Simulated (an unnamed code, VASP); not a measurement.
## Sc in VASP and in the unnamed code

Contents of INCAR:

```
ALGO = Normal
EDIFF = 1E-7
ENCUT = 520
GGA = CA
ISIF = 2
ISMEAR = -1
ISPIN = 2
LASPH = T
LCHARG = T
LELF = T
LMAXMIX = 4
LORBIT = 11
LREAL = F
LVHAR = T
LWAVE = F
MAGMOM = 1 1
NBANDS = 22
NELM = 150
PREC = Accurate
SIGMA = 0.05
```

File KPOINTS:

```
k-points
0
Gamma
  18 18 11
```

Contents of POSCAR:

```
Sc
1.0
    3.2280843683      0.0000000000      0.0000000000
   -1.6140421842      2.7956030685      0.0000000000
    0.0000000000      0.0000000000      4.9887837251
Sc
2
Direct
    0.3333333333      0.6666666667      0.2500000000
    0.6666666667      0.3333333333      0.7500000000
```

Input for the unnamed code:

```yaml
crystal:
  lattice:
    - [3.2280843683, 0.0, 0.0]
    - [-1.6140421842, 2.7956030685, 0.0]
    - [0.0, 0.0, 4.98878373]
  atoms:
    - { symbol: Sc, position: [0.3333333333, 0.6666666667, 0.25], spin: 1.0 }
    - { symbol: Sc, position: [0.6666666667, 0.3333333333, 0.75], spin: 1.0 }
hamiltonian:
  xc: lda
  pseudopotentials:
    kind: paw
    paw:
      Sc: "pseudopotentials/Sc.paw"
basis:
  ecutwfc: 420
  fft_grid_basis: typed
kpoints:
  mp_grid: { grid: [18, 18, 11], shift: [0, 0, 0] }
magnetization:
  spin_polarized: true
scf:
  occupations: { method: fermi_dirac, width: 0.05 }
output:
  stress: true
```

Alike in both runs: task single point; functional LDA; k mesh 18 × 18 × 11; occupations fermi-dirac, width 0.05 eV; collinear spin.

|  | VASP | unnamed code |
| --- | --- | --- |
| version | VASP 6.6.1 | unnamed code |
| potentials or method | VASP PAW LDA potentials, release 64 (Sc_sv) | plane waves (420 eV) with PAW, scalar-relativistic |
| plane-wave cutoff (eV) | 520 | 420 |
| valence electrons in the cell | 22 | 22 |

VASP gave:

| Property | Result |
| --- | --- |
| pressure (GPa) | 0.1 |
| traceless stress, the component that is largest in VASP (GPa) | -0.06 |
| net moment per atom (μB) | 0.00 |

**Question.** Which values does the unnamed code return?

**Answer.** Pressure (GPa): 0.1; traceless stress, the component that is largest in VASP (GPa): -0.07; net moment per atom (μB): 0.00.

The unnamed code warns that its potentials were made for another functional, while VASP's fit it. LDA's correlation is that of Perdew and Zunger in VASP and of Perdew and Wang (1992) in the unnamed code. The unnamed code's warnings: seeded moment not kept.
